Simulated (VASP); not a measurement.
The system is Cr.

```
Cr
1.0
    -1.42392    1.42392    1.42392
     1.42392   -1.42392    1.42392
     1.42392    1.42392   -1.42392
Cr
1
Direct
  0.00000 0.00000 0.00000
```

- Program: VASP 6.6.1
- Task: relaxation of cell and atoms
- Functional: LDA
- Potentials or basis: VASP PAW LDA potentials, release 64 (Cr_pv)
- Cutoff: 500 eV
- k mesh: 20 × 20 × 20
- Occupations: gaussian, width 0.1 eV
- Spin: no spin polarisation

At the start: pressure -16.9 GPa; volume 11.55 Å³/atom.

Q: Where does the relaxation end?

A: Over 7 steps the energy falls by 39.3 meV/atom and the volume is 10.84 Å³/atom (-6.1 %); space group Im-3m (No. 229, to 0.1 Å) before and after.

Step by step:
| step | energy change (eV) | largest force (eV/Å) | pressure (GPa) | volume (Å³) |
| --- | --- | --- | --- | --- |
| 1 | 0.0000 | 0.0000 | -16.87 | 11.55 |
| 2 | 0.1173 | 0.0000 | 45.96 | 9.63 |
| 3 | -0.0392 | 0.0000 | -0.71 | 10.87 |
| 4 | -0.0393 | 0.0000 | -0.11 | 10.85 |
| 5 | -0.0393 | 0.0000 | 0.29 | 10.83 |
| 6 | -0.0393 | 0.0000 | -0.47 | 10.86 |
| 7 | -0.0393 | 0.0000 | 0.01 | 10.84 |

Final structure:
```
CELL_PARAMETERS angstrom
-1.39424 1.39424 1.39424
1.39424 -1.39424 1.39424
1.39424 1.39424 -1.39424
ATOMIC_POSITIONS crystal
Cr 0.00000 0.00000 0.00000
```

Caveat: the run has no spin polarisation.

The LDA cell relaxation behind this took 35 s (wall time) on one MPI rank of Intel Xeon Platinum 8481C (Sapphire Rapids). The command was `mpirun -np 1 vasp_std > vasp.out`. The host was shared, so the time is rough.
